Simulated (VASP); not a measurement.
# As in VASP: single point with r2SCAN

Aim: the single point of As with r2SCAN.

Program: VASP 6.6.1. These are calculated values, not measurements. Logs are shortened: lines on timing, memory, paths and dates and some standing lists are left out, and cuts for length are marked.

## Step 1: The cell of the first run

The cell holds a sheet with vacuum, 2 atoms: a = 3.574 Å, b = 3.574 Å, c = 26.600 Å, α = 90.00°, β = 90.00°, γ = 120.00°.

## Step 2: Single point, r2SCAN

File POSCAR:

```
As
1.0
    3.5736233879      0.0000000000      0.0000000000
   -1.7868116939      3.0948486374      0.0000000000
    0.0000000000      0.0000000000     26.6000000028
As
2
Direct
    0.3333333333      0.6666666667      0.2637551502
    0.6666666667      0.3333333333      0.3151922182
```

File INCAR.step1:

```
PREC     = Accurate       # precision mode
ENCUT    = 440            # plane-wave cutoff, eV
ISMEAR   = 0              # smearing method
SIGMA    = 0.03           # smearing width, eV
LREAL    = F              # projectors in reciprocal space
LASPH    = T              # aspherical terms in the spheres
NELM     = 120            # most SCF steps
LDIPOL   = T            
IDIPOL   = 3            
DIPOL    = 0.5 0.5 0.289
NBANDS   = 12             # bands
GGA      = PE             # functional
ALGO     = Normal         # electronic algorithm
EDIFF    = 1E-5           # SCF threshold, eV
LWAVE    = T              # write WAVECAR
LCHARG   = F              # write CHGCAR
GGA_COMPAT= F            
NELMDL   = -8
```

File INCAR.step2:

```
PREC     = Accurate       # precision mode
ENCUT    = 440            # plane-wave cutoff, eV
EDIFF    = 1E-6           # SCF threshold, eV
ISMEAR   = 0              # smearing method
SIGMA    = 0.03           # smearing width, eV
LREAL    = F              # projectors in reciprocal space
LASPH    = T              # aspherical terms in the spheres
NELM     = 120            # most SCF steps
ALGO     = Normal         # electronic algorithm
ISIF     = 2              # what is computed and relaxed
LWAVE    = F              # write WAVECAR
LCHARG   = F              # write CHGCAR
LDIPOL   = T            
IDIPOL   = 3            
DIPOL    = 0.5 0.5 0.289
METAGGA  = R2SCAN         # meta-GGA
LMIXTAU  = T            
NBANDS   = 12             # bands
ISTART   = 1            
GGA_COMPAT= F
```

File KPOINTS:

```
regular mesh
0
Gamma
  12 12 1
```

Potentials or basis: VASP PAW PBE potentials, release 64 (As).

Started as:

```console
cat potpaw_PBE.64/As/POTCAR > POTCAR
cp INCAR.step1 INCAR
mpirun -np 1 vasp_std > vasp.out
cp INCAR.step2 INCAR
mpirun -np 1 vasp_std > vasp.out
```

OUTCAR:

```text
PREC = Accurate
   ENCUT = 440
   EDIFF = 1E-6
   ISMEAR = 0
   LREAL = F
   LASPH = T
   NELM = 120
   ISIF = 2
   METAGGA = R2SCAN
   ISTART = 1

 ion  position               nearest neighbor table
   1  0.333  0.667  0.264-   2 2.48   2 2.48   2 2.48
   2  0.667  0.333  0.315-   1 2.48   1 2.48   1 2.48

  LATTYP: Found a hexagonal cell.
 ALAT       =     3.5736233879
 C/A-ratio  =     7.4434256539

  Lattice vectors:

 A1 = (   3.5736233879,   0.0000000000,   0.0000000000)
 A2 = (  -1.7868116939,   3.0948486374,   0.0000000000)
 A3 = (   0.0000000000,   0.0000000000,  26.6000000028)

Analysis of symmetry for initial positions (statically):
=====================================================================
 Subroutine PRICEL returns:
 Original cell was already a primitive cell.

 Routine SETGRP: Setting up the symmetry group for a
 hexagonal supercell.

 Subroutine GETGRP returns: Found 12 space group operations
 (whereof  6 operations were pure point group operations)
 out of a pool of 24 trial point group operations.

The static configuration has the point symmetry C_3v.
 The point group associated with its full space group is D_3d.

Analysis of symmetry for dynamics (positions and initial velocities):
=====================================================================
 Subroutine PRICEL returns:
 Original cell was already a primitive cell.

 Routine SETGRP: Setting up the symmetry group for a
 hexagonal supercell.

 Subroutine GETGRP returns: Found 12 space group operations
 (whereof  6 operations were pure point group operations)
 out of a pool of 24 trial point group operations.

The dynamic configuration has the point symmetry C_3v.
 The point group associated with its full space group is D_3d.

 Subroutine INISYM returns: Found 12 space group operations
 (whereof  6 operations are pure point group operations),
 and found     1 'primitive' translations

----------------------------------------------------------------------------------------

                                     Primitive cell

  volume of cell :     294.1913

  direct lattice vectors                    reciprocal lattice vectors
     3.573623388  0.000000000  0.000000000     0.279828032  0.161558790  0.000000000
    -1.786811694  3.094848637  0.000000000     0.000000000  0.323117579  0.000000000
     0.000000000  0.000000000 26.600000003     0.000000000  0.000000000  0.037593985

  length of vectors
     3.573623388  3.573623388 26.600000003     0.323117579  0.323117579  0.037593985

  position of ions in fractional coordinates (direct lattice)
     0.333333333  0.666666667  0.263755150
     0.666666667  0.333333333  0.315192218

  ion indices of the primitive-cell ions
   primitive index   ion index
                 1           1
                 2           2

----------------------------------------------------------------------------------------

 KPOINTS: regular mesh

Automatic generation of k-mesh.
 Grid dimensions read from file:
 generate k-points for:   12   12    1

 Generating k-lattice:

  Cartesian coordinates                     Fractional coordinates (reciprocal lattice)
     0.023319003  0.013463232  0.000000000     0.083333333 -0.000000000  0.000000000
     0.000000000  0.026926465  0.000000000     0.000000000  0.083333333  0.000000000
     0.000000000  0.000000000  0.037593985     0.000000000  0.000000000  1.000000000

  Length of vectors
     0.026926465  0.026926465  0.037593985

  Shift w.r.t. Gamma in fractional coordinates (k-lattice)
     0.000000000  0.000000000  0.000000000

 Subroutine IBZKPT returns following result:
 ===========================================

 Found     19 irreducible k-points:

 Following reciprocal coordinates:
            Coordinates               Weight
  0.000000  0.000000  0.000000      1.000000
  0.083333  0.000000  0.000000      6.000000
  0.166667  0.000000  0.000000      6.000000
  0.250000  0.000000  0.000000      6.000000
  0.333333  0.000000  0.000000      6.000000
  0.416667  0.000000  0.000000      6.000000
[... 11 lines left out ...]
  0.333333  0.250000  0.000000     12.000000
  0.333333  0.333333  0.000000      2.000000
   k-points           NKPTS =     19   k-points in BZ     NKDIM =     19   number of bands    NBANDS=     12
   number of dos      NEDOS =    301   number of ions     NIONS =      2
   total plane-waves  NPLWV = 110592
   dimension x,y,z NGX =    24 NGY =   24 NGZ =  192
   dimension x,y,z NGXF=    48 NGYF=   48 NGZF=  384
   ions per type =               2
   NGX,Y,Z   is equivalent  to a cutoff of  11.16, 11.16, 12.00 a.u.
   NGXF,Y,Z  is equivalent  to a cutoff of  22.33, 22.33, 24.00 a.u.
 SYSTEM =  unknown system
   PREC   = accura    normal or accurate (medium, high low for compatibility)
   ISTART =      1    job   : 0-new  1-cont  2-samecut
   ICHARG =      0    charge: 1-file 2-atom 10-const
   ISPIN  =      1    spin polarized calculation?
   LNONCOLLINEAR =      F non collinear calculations
   LSORBIT =      F    spin-orbit coupling
   LASPH  =      T    aspherical Exc in radial PAW
   ENCUT  =  440.0 eV  32.34 Ry    5.69 a.u.   6.11  6.11 45.50*2*pi/ulx,y,z
   NELM   =    120;   NELMIN=  2; NELMDL=  0     # of ELM steps
   EDIFF  = 0.1E-05   stopping-criterion for ELM
   LREAL  =      F    real-space projection
   EDIFFG = 0.1E-04   stopping-criterion for IOM
   NSW    =      0    number of steps for IOM
   IBRION =     -1    ionic relax: 0-MD 1-quasi-New 2-CG
   NFREE  =      0    steps in history (QN), initial steepest desc. (CG)
   ISIF   =      2    stress and relaxation
   ISYM   =      2    0-nonsym 1-usesym 2-fastsym
   POTIM  = 0.5000    time-step for ionic-motion
   TEBEG  =    0.0;   TEEND  =   0.0 temperature during run
   PSTRESS=    0.0 pullay stress
   NELECT =      10.0000    total number of electrons
   NUPDOWN=      -1.0000    fix difference up-down
   EMIN   =  10.00;   EMAX   =-10.00  energy-range for DOS
   EFERMI =   0.00;   METHOD = LEGACY
   ISMEAR =     0;   SIGMA  =   0.03  broadening in eV -4-tet -1-fermi 0-gaus
   EFERMI_NEDOS =   21; number of points for ismear=-14 and -15
   IALGO  =     38    algorithm
   IMIX   =      4    mixing-type and parameters
     AMIX     =   0.40;   BMIX     =  1.00
     AMIX_MAG =   1.60;   BMIX_MAG =  1.00
  volume/ion in A,a.u.               =     147.10       992.65
  Fermi-wavevector in a.u.,A,eV,Ry     =   0.530312  1.002145  3.826379  0.281231
  Thomas-Fermi vector in A             =   1.552815
   LORBIT       =      0    0 simple, 1 ext, 2 COOP (PROOUT), +10 PAW based schemes
   METAGGA = R2SCAN    functional components
   LHFCALC =     F    Hartree Fock is set to
   AEXX    =    0.0000 exact exchange contribution
   IVDW    =     0    specifies the selected vdW correction
   LEPSILON=     F    determine dielectric tensor
   LRPA    =     F    only Hartree local field effects (RPA)
 non-spin polarized calculation
 Gauss-broadening in eV      SIGMA  =   0.03
  energy-cutoff  :      440.00
  volume of cell :      294.19
 maximum number of plane-waves:      6246
   NGX = 13   NGY = 13   NGZ = 91

 number of electron       9.9999999 magnetization

 dipolmoment           0.000000      0.000000      0.000002 electrons x Angstroem

 Free energy of the ion-electron system (eV)
  ---------------------------------------------------
  ext. energy  EPLUGINS =         0.00000000
  ---------------------------------------------------
  free energy    TOTEN  =       -29.38187884 eV

  energy without entropy =      -29.38187884  energy(sigma->0) =      -29.38187884

 E-fermi :  -4.1381     XC(G=0):  -1.9085

 val. band max:       -4.2952297622   @ k =   0.0000   0.0000   0.0000
 cond. band min:      -2.3009519366   @ k =   0.3333   0.0000   0.0000
 fundamental gap:      1.9942778257
 Fermi energy:        -4.1381034022

 k-point     1 :       0.0000    0.0000    0.0000
  band No.  band energies     occupation
      1     -18.4964      2.00000
      2     -11.5514      2.00000
      3      -4.7293      2.00000
      4      -4.2952      2.00000
      5      -4.2952      2.00000
      6      -1.7666      0.00000
      7      -0.4442      0.00000
      8      -0.4442      0.00000
      9       1.2909      0.00000
     10       1.4270      0.00000
     11       1.7894      0.00000
     12       2.0254      0.00000

 k-point     2 :       0.0833    0.0000    0.0000
  band No.  band energies     occupation
      1     -18.3968      2.00000
      2     -11.5330      2.00000
      3      -5.1977      2.00000
      4      -4.6842      2.00000
      5      -4.5170      2.00000
      6      -1.2045      0.00000
      7      -0.4617      0.00000
      8      -0.2091      0.00000
      9       1.4181      0.00000
     10       1.5363      0.00000
     11       1.8968      0.00000
     12       2.1397      0.00000

 k-point     3 :       0.1667    0.0000    0.0000
  band No.  band energies     occupation
      1     -18.1007      2.00000
      2     -11.5326      2.00000
      3      -6.6054      2.00000
      4      -5.0094      2.00000
      5      -4.5896      2.00000
      6      -1.6253      0.00000
      7       0.2601      0.00000
      8       0.4306      0.00000
      9       1.7539      0.00000
     10       1.8720      0.00000
     11       2.2154      0.00000
     12       2.4692      0.00000
[... 211 lines left out ...]
 k-point    18 :       0.3333    0.2500    0.0000
  band No.  band energies     occupation
      1     -15.3241      2.00000
      2     -13.9824      2.00000
      3      -8.6549      2.00000
      4      -6.7977      2.00000
      5      -5.8117      2.00000
      6      -1.6514      0.00000
      7       0.3701      0.00000
      8       0.9849      0.00000
      9       4.1812      0.00000
     10       4.9121      0.00000
     11       5.2114      0.00000
     12       5.5106      0.00000

 k-point    19 :       0.3333    0.3333    0.0000
  band No.  band energies     occupation
      1     -14.6370      2.00000
      2     -14.6370      2.00000
      3      -8.9076      2.00000
      4      -6.2816      2.00000
      5      -6.2816      2.00000
      6      -1.9070      0.00000
      7       0.8874      0.00000
      8       0.8874      0.00000
      9       4.6114      0.00000
     10       5.4876      0.00000
     11       5.4877      0.00000
     12       6.2114      0.00000

------------------------ aborting loop because EDIFF is reached ----------------------------------------

 vacuum level on the upper side and lower side of the slab       (xc-potential included)         0.013        -0.026

  FORCE on cell =-STRESS in cart. coord.  units (eV):
  Direction    XX          YY          ZZ          XY          YZ          ZX
  --------------------------------------------------------------------------------------
  -------------------------------------------------------------------------------------
  Total        0.0409283      0.0409283      0.0975840      0.0000000      0.0000000     -0.0000000
  in kB        0.2228971      0.2228971      0.5314461      0.0000000      0.0000000     -0.0000000
  external PRESSURE =       0.3257467 kB  Pullay stress =       0.0000000 kB

 VOLUME and BASIS-vectors are now :
 -----------------------------------------------------------------------------
  energy-cutoff  :      440.00
  volume of cell :      294.19
      direct lattice vectors                 reciprocal lattice vectors
     3.573623388  0.000000000  0.000000000     0.279828032  0.161558790  0.000000000
    -1.786811694  3.094848637  0.000000000     0.000000000  0.323117579  0.000000000
     0.000000000  0.000000000 26.600000003     0.000000000  0.000000000  0.037593985

 POSITION                                       TOTAL-FORCE (eV/Angst)
 -----------------------------------------------------------------------------------
     -0.00000      2.06323      7.01589        -0.000000      0.000000     -0.079260
      1.78681      1.03162      8.38411         0.000000     -0.000000      0.079260
 -----------------------------------------------------------------------------------
    total drift:                               -0.000001      0.000000      0.000058

  FREE ENERGIE OF THE ION-ELECTRON SYSTEM (eV)
  ---------------------------------------------------
  free  energy   TOTEN  =       -29.3818788394 eV

  energy  without entropy=      -29.3818788394  energy(sigma->0) =      -29.38187884

 vacuum level on the upper side and lower side of the slab         1.452         1.425
```

Run time: 5.4 min. Hardware: 1 thread of Intel Xeon 8481C, shared host; peak memory 0.37 GiB.

What came out:

```yaml
Free_energy: -29.3819 eV
Largest_force: 0.079 eV/Å
Band_gap_on_the_k_mesh: 1.99 eV (least direct gap 2.43 eV)
```

Forces on the atoms (eV/Å):
```
As   0.000  0.000 -0.079
As   0.000  0.000  0.079
```

Levels at points of the mesh, in eV from the valence-band top:
| k point | band 2 | band 3 | band 4 | band 5 | band 6 | band 7 | band 8 | band 9 |
| --- | --- | --- | --- | --- | --- | --- | --- | --- |
| (0.00, 0.00, 0.00) | -7.26 | -0.43 | 0.00 | 0.00 | 2.53 | 3.85 | 3.85 | 5.59 |
| (0.50, 0.00, 0.00) | -9.45 | -3.46 | -2.02 | -1.52 | 2.34 | 3.62 | 5.03 | 6.98 |

Caveat: the PAW data sets were made with another functional, which shifts forces and pressure a little.
